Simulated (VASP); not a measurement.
# Nb2MoN3 (P-62m) in VASP: further runs

Runs on Nb2MoN3. Level: PBE. Tasks: single point.

Program: VASP 6.6.1. These are calculated values, not measurements. Logs are shortened: lines on timing, memory, paths and dates and some standing lists are left out, and cuts for length are marked.

**1. The cell of the first run**

It takes space group P-62m (No. 189, hexagonal). The conventional cell has a = 4.971 Å, b = 4.971 Å, c = 2.814 Å, α = 90.00°, β = 90.00°, γ = 120.00°. Within 2.9 Å of Nb (site symmetry -6) lie 6 N at 2.18 Å and 5 Nb at 2.81 to 2.87 Å and 3 Mo at 2.87 Å. Within 2.9 Å of Mo (site symmetry -62m) lie 6 N at 2.17 Å and 2 Mo at 2.81 Å and 6 Nb at 2.87 Å. N (site symmetry m2m) has 2 Mo at 2.17 Å and 4 Nb at 2.18 Å and 8 N at 2.81 to 2.88 Å within 2.9 Å.

**2. Single point, PBE (10.04 Å³/atom)**

File INCAR:

```
SYSTEM = Nb2MoN3
ALGO = Normal
EDIFF = 1E-6
ENCUT = 600
GGA = PE
GGA_COMPAT = .FALSE.
ISIF = 2
ISMEAR = 0
LASPH = .TRUE.
LCHARG = .FALSE.
LREAL = .FALSE.
LWAVE = .FALSE.
NBANDS = 36
NELM = 120
PREC = Accurate
SIGMA = 0.1
```

File KPOINTS:

```
k-points
0
G
  6 6 10
  0 0 0
```

File POSCAR:

```
Nb2MoN3
1.0
    4.9708747074      0.0000000000      0.0000000000
   -2.4854373537      4.3049037756      0.0000000000
    0.0000000000      0.0000000000      2.8137452914
Nb Mo N
2 1 3
Direct
    0.3333333333      0.6666666667      0.0000000000
    0.6666666667      0.3333333333      0.0000000000
    0.0000000000      0.0000000000      0.0000000000
    0.3315489704      0.0000000000      0.5000000000
    0.6684510296      0.6684510296      0.5000000000
    0.0000000000      0.3315489704      0.5000000000
```

Potentials or basis: VASP PAW PBE potentials, release 64 (Nb_sv, Mo_sv, N).

Command:

```
cat potpaw_PBE.64/Nb_sv/POTCAR potpaw_PBE.64/Mo_sv/POTCAR potpaw_PBE.64/N/POTCAR > POTCAR
mpirun -np 1 vasp_std > vasp.out
```

OUTCAR:

```text
SYSTEM = Nb2MoN3
   EDIFF = 1E-6
   ENCUT = 600
   GGA = PE
   ISIF = 2
   ISMEAR = 0
   LASPH = .TRUE.
   LREAL = .FALSE.
   NELM = 120
   PREC = Accurate

 ion  position               nearest neighbor table
   1  0.333  0.667  0.000-   4 2.18   4 2.18   6 2.18   6 2.18   5 2.18   5 2.18   2 2.87   3 2.87
                             2 2.87   3 2.87   3 2.87   2 2.87
   2  0.667  0.333  0.000-   6 2.18   6 2.18   4 2.18   4 2.18   5 2.18   5 2.18   1 2.87   3 2.87
                             1 2.87   3 2.87   3 2.87   1 2.87
   3  0.000  0.000  0.000-   5 2.17   6 2.17   5 2.17   6 2.17   4 2.17   4 2.17   1 2.87   2 2.87
                             1 2.87   2 2.87   2 2.87   1 2.87
   4  0.332  0.000  0.500-   3 2.17   3 2.17   1 2.18   1 2.18   2 2.18   2 2.18
   5  0.668  0.668  0.500-   3 2.17   3 2.17   2 2.18   2 2.18   1 2.18   1 2.18
   6  0.000  0.332  0.500-   3 2.17   3 2.17   2 2.18   2 2.18   1 2.18   1 2.18

  LATTYP: Found a hexagonal cell.
 ALAT       =     4.9708747074
 C/A-ratio  =     0.5660463112

  Lattice vectors:

 A1 = (   4.9708747074,   0.0000000000,   0.0000000000)
 A2 = (  -2.4854373537,   4.3049037756,   0.0000000000)
 A3 = (   0.0000000000,   0.0000000000,   2.8137452914)

Analysis of symmetry for initial positions (statically):
=====================================================================
 Subroutine PRICEL returns:
 Original cell was already a primitive cell.

 Routine SETGRP: Setting up the symmetry group for a
 hexagonal supercell.

 Subroutine GETGRP returns: Found 12 space group operations
 (whereof 12 operations were pure point group operations)
 out of a pool of 24 trial point group operations.

The static configuration has the point symmetry D_3h.

Analysis of symmetry for dynamics (positions and initial velocities):
=====================================================================
 Subroutine PRICEL returns:
 Original cell was already a primitive cell.

 Routine SETGRP: Setting up the symmetry group for a
 hexagonal supercell.

 Subroutine GETGRP returns: Found 12 space group operations
 (whereof 12 operations were pure point group operations)
 out of a pool of 24 trial point group operations.

The dynamic configuration has the point symmetry D_3h.

 Subroutine INISYM returns: Found 12 space group operations
 (whereof 12 operations are pure point group operations),
 and found     1 'primitive' translations

----------------------------------------------------------------------------------------

                                     Primitive cell

  volume of cell :      60.2117

  direct lattice vectors                    reciprocal lattice vectors
     4.970874707  0.000000000  0.000000000     0.201171838  0.116146615  0.000000000
    -2.485437354  4.304903776  0.000000000     0.000000000  0.232293229  0.000000000
     0.000000000  0.000000000  2.813745291     0.000000000  0.000000000  0.355398196

  length of vectors
     4.970874707  4.970874707  2.813745291     0.232293229  0.232293229  0.355398196

  position of ions in fractional coordinates (direct lattice)
     0.333333333  0.666666667  0.000000000
     0.666666667  0.333333333  0.000000000
     0.000000000  0.000000000  0.000000000
     0.331548970  0.000000000  0.500000000
     0.668451030  0.668451030  0.500000000
     0.000000000  0.331548970  0.500000000

  ion indices of the primitive-cell ions
   primitive index   ion index
                 1           1
                 2           2
                 3           3
                 4           4
                 5           5
                 6           6

----------------------------------------------------------------------------------------

 KPOINTS: k-points

Automatic generation of k-mesh.
 Grid dimensions read from file:
 generate k-points for:    6    6   10

 Generating k-lattice:

  Cartesian coordinates                     Fractional coordinates (reciprocal lattice)
     0.033528640  0.019357769  0.000000000     0.166666667  0.000000000  0.000000000
     0.000000000  0.038715538  0.000000000     0.000000000  0.166666667  0.000000000
     0.000000000  0.000000000  0.035539820     0.000000000  0.000000000  0.100000000

  Length of vectors
     0.038715538  0.038715538  0.035539820

  Shift w.r.t. Gamma in fractional coordinates (k-lattice)
     0.000000000  0.000000000  0.000000000

 Subroutine IBZKPT returns following result:
 ===========================================

 Found     42 irreducible k-points:

 Following reciprocal coordinates:
            Coordinates               Weight
  0.000000  0.000000  0.000000      1.000000
  0.166667  0.000000  0.000000      6.000000
  0.333333  0.000000  0.000000      6.000000
  0.500000  0.000000  0.000000      3.000000
  0.166667  0.166667  0.000000      6.000000
  0.333333  0.166667  0.000000     12.000000
[... 16 lines left out ...]
  0.166667  0.000000  0.300000     12.000000
  0.333333  0.000000  0.300000     12.000000
 [... further k-points ...]
   k-points           NKPTS =     42   k-points in BZ     NKDIM =     42   number of bands    NBANDS=     36
   number of dos      NEDOS =    301   number of ions     NIONS =      6
   total plane-waves  NPLWV =  38400
   dimension x,y,z NGX =    40 NGY =   40 NGZ =   24
   dimension x,y,z NGXF=    80 NGYF=   80 NGZF=   48
   ions per type =               2   1   3
   NGX,Y,Z   is equivalent  to a cutoff of  13.38, 13.38, 14.18 a.u.
   NGXF,Y,Z  is equivalent  to a cutoff of  26.76, 26.76, 28.36 a.u.
 SYSTEM =  Nb2MoN3
   PREC   = accura    normal or accurate (medium, high low for compatibility)
   ISTART =      0    job   : 0-new  1-cont  2-samecut
   ICHARG =      2    charge: 1-file 2-atom 10-const
   ISPIN  =      1    spin polarized calculation?
   LNONCOLLINEAR =      F non collinear calculations
   LSORBIT =      F    spin-orbit coupling
   LASPH  =      T    aspherical Exc in radial PAW
   ENCUT  =  600.0 eV  44.10 Ry    6.64 a.u.   9.93  9.93  5.62*2*pi/ulx,y,z
   NELM   =    120;   NELMIN=  2; NELMDL= -5     # of ELM steps
   EDIFF  = 0.1E-05   stopping-criterion for ELM
   LREAL  =      F    real-space projection
   EDIFFG = 0.1E-04   stopping-criterion for IOM
   NSW    =      0    number of steps for IOM
   IBRION =     -1    ionic relax: 0-MD 1-quasi-New 2-CG
   NFREE  =      0    steps in history (QN), initial steepest desc. (CG)
   ISIF   =      2    stress and relaxation
   ISYM   =      2    0-nonsym 1-usesym 2-fastsym
   POTIM  = 0.5000    time-step for ionic-motion
   TEBEG  =    0.0;   TEEND  =   0.0 temperature during run
   PSTRESS=    0.0 pullay stress
   NELECT =      55.0000    total number of electrons
   NUPDOWN=      -1.0000    fix difference up-down
   EMIN   =  10.00;   EMAX   =-10.00  energy-range for DOS
   EFERMI =   0.00;   METHOD = LEGACY
   ISMEAR =     0;   SIGMA  =   0.10  broadening in eV -4-tet -1-fermi 0-gaus
   EFERMI_NEDOS =   21; number of points for ismear=-14 and -15
   IALGO  =     38    algorithm
   IMIX   =      4    mixing-type and parameters
     AMIX     =   0.40;   BMIX     =  1.00
     AMIX_MAG =   1.60;   BMIX_MAG =  1.00
  volume/ion in A,a.u.               =      10.04        67.72
  Fermi-wavevector in a.u.,A,eV,Ry     =   1.588432  3.001702 34.329094  2.523117
  Thomas-Fermi vector in A             =   2.687437
   LORBIT       =      0    0 simple, 1 ext, 2 COOP (PROOUT), +10 PAW based schemes
   GGA     = PE    functional components
   LHFCALC =     F    Hartree Fock is set to
   AEXX    =    0.0000 exact exchange contribution
   IVDW    =     0    specifies the selected vdW correction
   LEPSILON=     F    determine dielectric tensor
   LRPA    =     F    only Hartree local field effects (RPA)
 non-spin polarized calculation
 Gauss-broadening in eV      SIGMA  =   0.10
  energy-cutoff  :      600.00
  volume of cell :       60.21
 maximum number of plane-waves:      2034
 NGX is ok and might be reduce to    40
   NGX = 19   NGY = 19   NGZ = 11

 number of electron      55.0000005 magnetization

 Free energy of the ion-electron system (eV)
  ---------------------------------------------------
  ext. energy  EPLUGINS =         0.00000000
  ---------------------------------------------------
  free energy    TOTEN  =       -61.51635421 eV

  energy without entropy =      -61.50956293  energy(sigma->0) =      -61.51295857

 E-fermi :  14.3394     XC(G=0): -13.7060

 val. band max:       14.2970289793   @ k =   0.5000   0.0000   0.2000
 cond. band min:      14.3744734933   @ k =   0.1667   0.0000   0.0000
 fundamental gap:      0.0774445140
 Fermi energy:        14.3394111334

 k-point     1 :       0.0000    0.0000    0.0000
  band No.  band energies     occupation
      1     -48.1138      2.00000
      2     -41.7569      2.00000
      3     -41.5890      2.00000
      4     -22.2681      2.00000
      5     -22.2681      2.00000
      6     -22.0464      2.00000
[... 28 lines left out ...]
     35      16.6626      0.00000
     36      16.9899      0.00000

 k-point     2 :       0.1667    0.0000    0.0000
  band No.  band energies     occupation
      1     -48.1136      2.00000
      2     -41.7475      2.00000
      3     -41.5992      2.00000
      4     -22.2720      2.00000
      5     -22.2634      2.00000
      6     -22.0461      2.00000
[... 28 lines left out ...]
     35      16.7784      0.00000
     36      17.1170      0.00000

 k-point     3 :       0.3333    0.0000    0.0000
  band No.  band energies     occupation
      1     -48.1132      2.00000
      2     -41.7231      2.00000
      3     -41.6253      2.00000
      4     -22.2798      2.00000
      5     -22.2516      2.00000
      6     -22.0455      2.00000
[... 28 lines left out ...]
     35      17.2762      0.00000
     36      17.7682      0.00000

 k-point     4 :       0.5000    0.0000    0.0000
  band No.  band energies     occupation
      1     -48.1131      2.00000
      2     -41.7033      2.00000
      3     -41.6459      2.00000
      4     -22.2837      2.00000
      5     -22.2444      2.00000
      6     -22.0452      2.00000
[... 28 lines left out ...]
     35      17.7912      0.00000
     36      18.0802      0.00000

 k-point     5 :       0.1667    0.1667    0.0000
  band No.  band energies     occupation
      1     -48.1133      2.00000
      2     -41.7303      2.00000
      3     -41.6177      2.00000
      4     -22.2748      2.00000
      5     -22.2577      2.00000
      6     -22.0457      2.00000
[... 655 lines left out ...]
 k-point    22 :       0.0000    0.0000    0.3000
  band No.  band energies     occupation
      1     -48.0565      2.00000
      2     -41.6627      2.00000
      3     -41.5013      2.00000
      4     -22.5996      2.00000
      5     -22.1824      2.00000
      6     -22.1824      2.00000
[... 28 lines left out ...]
     35      17.8558      0.00000
     36      18.5377      0.00000

 k-point    23 :       0.1667    0.0000    0.3000
  band No.  band energies     occupation
      1     -48.0563      2.00000
      2     -41.6537      2.00000
      3     -41.5111      2.00000
      4     -22.5988      2.00000
      5     -22.1857      2.00000
      6     -22.1782      2.00000
[... 28 lines left out ...]
     35      17.9289      0.00000
     36      18.3917      0.00000

 k-point    24 :       0.3333    0.0000    0.3000
  band No.  band energies     occupation
      1     -48.0560      2.00000
      2     -41.6302      2.00000
      3     -41.5362      2.00000
      4     -22.5970      2.00000
      5     -22.1923      2.00000
      6     -22.1677      2.00000
[... 28 lines left out ...]
     35      17.7406      0.00000
     36      18.3659      0.00000

 [... further k-points ...]

------------------------ aborting loop because EDIFF is reached ----------------------------------------

  FORCE on cell =-STRESS in cart. coord.  units (eV):
  Direction    XX          YY          ZZ          XY          YZ          ZX
  --------------------------------------------------------------------------------------
  -------------------------------------------------------------------------------------
  Total        8.4315111      8.4315111      8.4358850      0.0000000     -0.0000000      0.0000000
  in kB      224.3545856    224.3545856    224.4709711      0.0000000     -0.0000000      0.0000000
  external PRESSURE =     224.3933808 kB  Pullay stress =       0.0000000 kB

 VOLUME and BASIS-vectors are now :
 -----------------------------------------------------------------------------
  energy-cutoff  :      600.00
  volume of cell :       60.21
      direct lattice vectors                 reciprocal lattice vectors
     4.970874707  0.000000000  0.000000000     0.201171838  0.116146615  0.000000000
    -2.485437354  4.304903776  0.000000000     0.000000000  0.232293229  0.000000000
     0.000000000  0.000000000  2.813745291     0.000000000  0.000000000  0.355398196

 POSITION                                       TOTAL-FORCE (eV/Angst)
 -----------------------------------------------------------------------------------
     -0.00000      2.86994      0.00000         0.000000      0.000000      0.000000
      2.48544      1.43497      0.00000         0.000000     -0.000000      0.000000
      0.00000      0.00000      0.00000         0.000000      0.000000      0.000000
      1.64809      0.00000      1.40687         0.034745     -0.000000      0.000000
      1.66139      2.87762      1.40687        -0.017372     -0.030090      0.000000
     -0.82404      1.42729      1.40687        -0.017372      0.030090      0.000000
 -----------------------------------------------------------------------------------
    total drift:                               -0.000000     -0.000000     -0.000000

  FREE ENERGIE OF THE ION-ELECTRON SYSTEM (eV)
  ---------------------------------------------------
  free  energy   TOTEN  =       -61.5163542136 eV

  energy  without entropy=      -61.5095629299  energy(sigma->0) =      -61.51295857
```

Run time: 2.4 min. Hardware: 1 thread of Intel Xeon 8259CL, shared host; peak memory 0.25 GiB.

What came out:

| Quantity | Value |
| --- | --- |
| Free energy | -61.5164 eV |
| Pressure | 22.4 GPa |
| Largest force | 0.035 eV/Å |
| Band gap on the k mesh | zero (an odd number of electrons rules out a gap without spin polarisation) |

Forces on the atoms (eV/Å):
```
Nb   0.000  0.000  0.000
Nb   0.000  0.000  0.000
Mo   0.000  0.000  0.000
N    0.035  0.000  0.000
N   -0.017 -0.030  0.000
N   -0.017  0.030  0.000
```

Levels at points of the mesh, in eV from the Fermi level:
```csv
k point,band 23,band 24,band 25,band 26,band 27,band 28,band 29,band 30,band 31,band 32
"(0.00, 0.00, 0.00)",-5.47,-5.22,-3.40,-1.06,-1.06,-0.50,-0.50,0.05,0.73,1.21
"(0.50, 0.00, 0.00)",-4.71,-4.48,-3.93,-3.76,-3.47,0.36,0.69,0.86,0.97,1.81
"(0.00, 0.00, 0.50)",-4.49,-4.06,-1.76,-1.76,-1.01,-1.01,0.99,1.83,1.83,2.90
"(0.50, 0.00, 0.50)",-5.02,-4.94,-2.74,-2.50,-0.84,0.95,1.72,1.98,2.06,2.35
```

Caveat: the cell stands under pressure; an odd number of electrons without spin polarisation forces a metal; a magnetic or distorted state may lie lower.

(Part 1 of 2 ends here.)

The gap in the log of VASP goes by the Fermi energy; the results here count the filled bands.